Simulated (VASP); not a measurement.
A run of VASP 6.6.1 is set up as follows.

The input POSCAR:

```
BP
1.0
    0.0000000000      2.1775830422      2.1775830422
    2.1775830422      0.0000000000      2.1775830422
    2.1775830422      2.1775830422      0.0000000000
B P
1 1
Direct
    0.0000000000      0.0000000000      0.0000000000
    0.2500000000      0.2500000000      0.2500000000
```

File INCAR.step1:

```
SYSTEM = BP
  PREC = Accurate
  ENCUT = 520
  EDIFF = 1E-5
  ISMEAR = 0
  SIGMA = 0.01
  LREAL = .False.
  LASPH = .True.
  NELM = 100
  ALGO = Normal
  ISIF = 2
  LWAVE = .True.
  LCHARG = .False.
  NBANDS = 11
  GGA = PE
```

Contents of INCAR.step2:

```
SYSTEM = BP
  PREC = Accurate
  ENCUT = 520
  EDIFF = 1E-7
  ISMEAR = 0
  SIGMA = 0.01
  LREAL = .False.
  LASPH = .True.
  NELM = 100
  ALGO = Normal
  ISIF = 2
  LWAVE = .False.
  LCHARG = .False.
  GGA = PE
  LHFCALC = .True.
  HFSCREEN = 0.2079
  PRECFOCK = Normal
  NBANDS = 11
  ISTART = 1
```

The input KPOINTS:

```
Automatic mesh
0
Gamma
  6 6 6
  0 0 0
```

Potentials or basis: VASP PAW PBE potentials, release 64 (B, P).

Run with:

```sh
$ cat potpaw_PBE.64/B/POTCAR potpaw_PBE.64/P/POTCAR > POTCAR
$ cp INCAR.step1 INCAR
$ mpirun -np 1 vasp_std > vasp.out
$ cp INCAR.step2 INCAR
$ mpirun -np 1 vasp_std > vasp.out
```

What does it give for the pressure?

23.9 GPa.

Estimate the band gap on the k mesh.

1.80 eV (least direct gap 4.57 eV).

Caveat: the cell differs from its parent crystal (strain -4.0%); the cell stands under pressure; the PAW data sets were made with another functional, which shifts forces and pressure a little. A k mesh can miss the band edges.

Time and hardware: the HSE06 single point behind this (2 atoms in its input) took 6.3 min of wall time on one MPI rank of Intel Xeon Platinum 8488C (Sapphire Rapids). The host was shared, so the time is rough.
